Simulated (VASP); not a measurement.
A run of VASP 6.6.1 is set up as follows.

Contents of INCAR:

```
ALGO     = Normal         # electronic algorithm
EDIFF    = 1E-8           # SCF threshold, eV
ENCUT    = 600            # plane-wave cutoff, eV
IBRION   = 6              # ionic algorithm
ISIF     = 3              # what is computed and relaxed
ISMEAR   = 0              # smearing method
LASPH    = T              # aspherical terms in the spheres
LCHARG   = T              # write CHGCAR
LREAL    = F              # projectors in reciprocal space
LWAVE    = F              # write WAVECAR
NELM     = 60             # most SCF steps
NFREE    = 2            
NSW      = 1              # ionic steps
POTIM    = 0.015          # step
PREC     = Accurate       # precision mode
SIGMA    = 0.01           # smearing width, eV
```

Contents of KPOINTS:

```
k-points
0
Gamma
  6 6 6
```

The input POSCAR:

```
CdTe
1.0
    0.0000000000      3.1834610138      3.1834610138
    3.1834610138      0.0000000000      3.1834610138
    3.1834610138      3.1834610138      0.0000000000
Cd Te
1 1
Direct
    0.0000000000      0.0000000000      0.0000000000
    0.7500000000      0.7500000000      0.7500000000
```

Potentials or basis: VASP PAW LDA potentials, release 64 (Cd, Te).

Launch:

```sh
$ cat potpaw_LDA.64/Cd/POTCAR potpaw_LDA.64/Te/POTCAR > POTCAR
$ mpirun -np 1 vasp_std > vasp.out
```

Problem. Estimate the elastic constants C11, C12, C44.

Solution. 64, 46, 21 GPa.

Problem. Estimate the Voigt bulk modulus.

Solution. 52 GPa.

Problem. Estimate the highest phonon frequency at Γ, LO-TO splitting left out.

Solution. 155 cm⁻¹.

Phonon frequencies in cm⁻¹ (negative: imaginary):
```
              q point        frequencies
(0.000, 0.000, 0.000)  0 0 0 155 155 155
```

On the elastic constants: the cell is under a pressure of 1.2 GPa, the mean of the first three numbers on OUTCAR's first "in kB" line. By the convention of its IBRION = 6 tables, VASP leaves the pressure out of the nine constants of the upper-left block (C11, C12, …, C33). The slopes of stress against strain, which give the moduli and decide stability, include it. So 1.2 GPa was added to those nine, and the others, such as C44, are unchanged. That makes C11 64 GPa in place of 62, and the Voigt bulk modulus 52 GPa in place of 51.

Caveat: the cell is under stress, which shifts elastic constants.

Timing: the LDA elastic-constant run behind this (2 atoms in its input) took 3.8 min of wall time on one MPI rank of Intel Xeon 6975P-C (Granite Rapids). The host was shared with other jobs.
